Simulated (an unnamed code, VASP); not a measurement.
# Fe in VASP and in the unnamed code

The input INCAR:

```
SYSTEM = Fe
  PREC = Accurate
  ENCUT = 520
  EDIFF = 1E-7
  ISMEAR = -1
  SIGMA = 0.1
  LREAL = .False.
  LASPH = .True.
  NELM = 150
  ALGO = Normal
  ISIF = 2
  LWAVE = .False.
  LCHARG = .True.
  ISPIN = 2
  MAGMOM = 2.5 2.5 2.5
  LORBIT = 11
  LMAXMIX = 4
  GGA = PE
  LELF = .True.
  LVHAR = .True.
  NBANDS = 23
```

File KPOINTS:

```
regular mesh
0
Gamma
  11 11 15
  0 0 0
```

File POSCAR:

```
Fe
1.0
    0.0000000000      2.8313533350     -2.8313533350
   -2.8313533350      0.0000000000      2.8313533350
    1.4156766675      1.4156766675      1.4156766675
Fe
3
Direct
    0.0000000000      0.0000000000      0.0000000000
    0.3333333330      0.6666666670      0.3333333330
    0.6666666670      0.3333333330      0.6666666670
```

Input for the unnamed code:

```yaml
crystal:
  lattice:
    - [0.0, 2.831353335, -2.831353335]
    - [-2.831353335, 0.0, 2.831353335]
    - [1.4156766675, 1.4156766675, 1.4156766675]
  atoms:
    - { symbol: Fe, position: [0.0, 0.0, 0.0], spin: 2.5 }
    - { symbol: Fe, position: [0.333333333, 0.666666667, 0.333333333], spin: 2.5 }
    - { symbol: Fe, position: [0.666666667, 0.333333333, 0.666666667], spin: 2.5 }
magnetization:
  spin_polarized: true
kpoints:
  mp_grid: { grid: [11, 11, 15] }
scf:
  occupations: { method: fermi_dirac, width: 0.1 }
hamiltonian:
  xc: pbe
  pseudopotentials: { kind: paw }
output:
  forces: true
  stress: true
  eigenvalues: true
  write_density: true
  write_potential: true
  elf: true
  volumetric_format: npy
```

Alike in both runs: task single point; functional PBE; k mesh 11 × 11 × 15; occupations fermi-dirac, width 0.1 eV; collinear spin.

|  | VASP | unnamed code |
| --- | --- | --- |
| version | VASP 6.6.1 | unnamed code |
| potentials or method | VASP PAW PBE potentials, release 64 (Fe) | PAW with the unnamed code's default frozen-core files, scalar-relativistic |
| plane-wave cutoff (eV) | 520 | 420 |
| valence electrons in the cell | 24 | 48 |

|  | VASP | unnamed code | unnamed code less VASP |
| --- | --- | --- | --- |
| pressure (GPa) | 0.1 | 0.2 | +0.10 |
| net moment per atom (μB) | 2.18 | 2.16 | -0.019 |
| size of the moment on the site where the two differ most (μB) | 2.18 | 2.21 | +0.030 |

Site moments also hang on the region over which each program counts them. With one functional, cell and mesh, what is left measures potentials, basis and numerics. VASP's potentials hold 24 valence electrons a cell and the unnamed code's 48, so a difference there can come from the potentials and not from the codes.

Time and hardware:

|  | VASP | unnamed code |
| --- | --- | --- |
| wall time | not given | 7.4 s |
| run on | 1 core | 4 threads |
| processor | Intel Xeon 8259CL | Intel Xeon Platinum 8488C (Sapphire Rapids) |
| launch command | `mpirun -np 1 vasp_std > vasp.out` | `dft run input.yaml --threads 4 --pin off --max-ram 12288MiB --backend cpu --events-out ev --progress --plain --runs-dir out` |

Each run was timed once on a host shared with other jobs, which can slow it. A run may also have computed things that aren't shown. The unnamed code was a development build. These times show the scale of the cost.
